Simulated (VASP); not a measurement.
A run of VASP 6.6.1 is set up as follows.

POSCAR

```
Ag
1.0
    0.0000000000      2.2065480000      2.2065480000
    2.2065480000      0.0000000000      2.2065480000
    2.2065480000      2.2065480000      0.0000000000
Ag
1
Direct
    0.0000000000      0.0000000000      0.0000000000
```

File INCAR.step1:

```
PREC = Accurate
ENCUT = 520
ISMEAR = 0
SIGMA = 0.15
LREAL = False
LASPH = True
NELM = 80
NBANDS = 12
GGA = PE
ALGO = Normal
EDIFF = 1E-4
LWAVE = True
LCHARG = False
```

INCAR.step2

```
PREC = Accurate
ENCUT = 520
EDIFF = 1E-7
ISMEAR = 0
SIGMA = 0.15
LREAL = False
LASPH = True
NELM = 80
ALGO = Normal
ISIF = 2
LWAVE = False
LCHARG = True
METAGGA = R2SCAN
LMIXTAU = True
LELF = True
LVHAR = True
NBANDS = 12
ISTART = 1
```

File KPOINTS:

```
regular mesh
0
Gamma
  20 20 20
```

Potentials or basis: VASP PAW PBE potentials, release 64 (Ag).

The run is started by

```sh
$ cat potpaw_PBE.64/Ag/POTCAR > POTCAR
$ cp INCAR.step1 INCAR
$ mpirun -np 1 vasp_std > vasp.out
$ cp INCAR.step2 INCAR
$ mpirun -np 1 vasp_std > vasp.out
```

Q: Estimate the pressure.

A: -12.1 GPa.

Q: Estimate the band gap on the k mesh.

A: Zero (an odd number of electrons rules out a gap without spin polarisation).

Caveat: the cell differs from its parent crystal (strain +0.080 along x and y, +0.080 along z); the cell stands under tension; the PAW data sets were made with another functional, which shifts forces and pressure a little.

The r2SCAN single point behind this took 1.8 min of wall time on one MPI rank of Intel Xeon Platinum 8488C (Sapphire Rapids). The host was shared with other jobs.
